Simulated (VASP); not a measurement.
Wanted: the native input for a VASP 6.6.1 run.

| Item | Value |
| --- | --- |
| Task | single point |
| Functional | PBE |
| Potentials or basis | VASP PAW PBE potentials, release 64 (Co_sv, Al) |
| Cutoff | 600 eV |
| k mesh | 11 × 11 × 6 |
| Occupations | fermi-dirac, width 0.1 eV |
| Spin | no spin polarisation |
| Dipole correction | no |
| Further INCAR settings | ALGO = Normal; EDIFF = 1e-06; NBANDS = 28 |

The structure of AlCo (NiAs type) lies in POSCAR:

```
AlCo
1.0
    2.6691995558      0.0000000000      0.0000000000
   -1.3345997779      2.3115946231      0.0000000000
    0.0000000000      0.0000000000      7.4915250831
Co Al
2 2
Direct
    0.0000000000      0.0000000000      0.0000000000
    0.0000000000      0.0000000000      0.5000000000
    0.3333333333      0.6666666667      0.2500000000
    0.6666666667      0.3333333333      0.7500000000
```

One way to write it, as run:

INCAR

```
ALGO = Normal
EDIFF = 1E-6
ENCUT = 600
GGA = PE
GGA_COMPAT = F
ISIF = 2
ISMEAR = -1
LASPH = T
LCHARG = F
LREAL = F
LWAVE = F
NBANDS = 28
NELM = 120
PREC = Accurate
SIGMA = 0.1
```

KPOINTS

```
k-points
0
Gamma
  11 11 6
```

Potentials or basis: VASP PAW PBE potentials, release 64 (Co_sv, Al).

Command:

```console
$ cat potpaw_PBE.64/Co_sv/POTCAR potpaw_PBE.64/Al/POTCAR > POTCAR
$ mpirun -np 1 vasp_std > vasp.out
```

It gave:

| Item | Value |
| --- | --- |
| Pressure | 8.4 GPa |
| Band gap on the k mesh | zero (bands 20 and 21 overlap by 1.44 eV) |

Caveat: the cell stands under pressure; the run has no spin polarisation.

Wall time 2.3 min on 1 thread of Intel(R) Xeon(R) Platinum 8488C (Sapphire Rapids), on a shared host, peak memory 0.23 GiB.
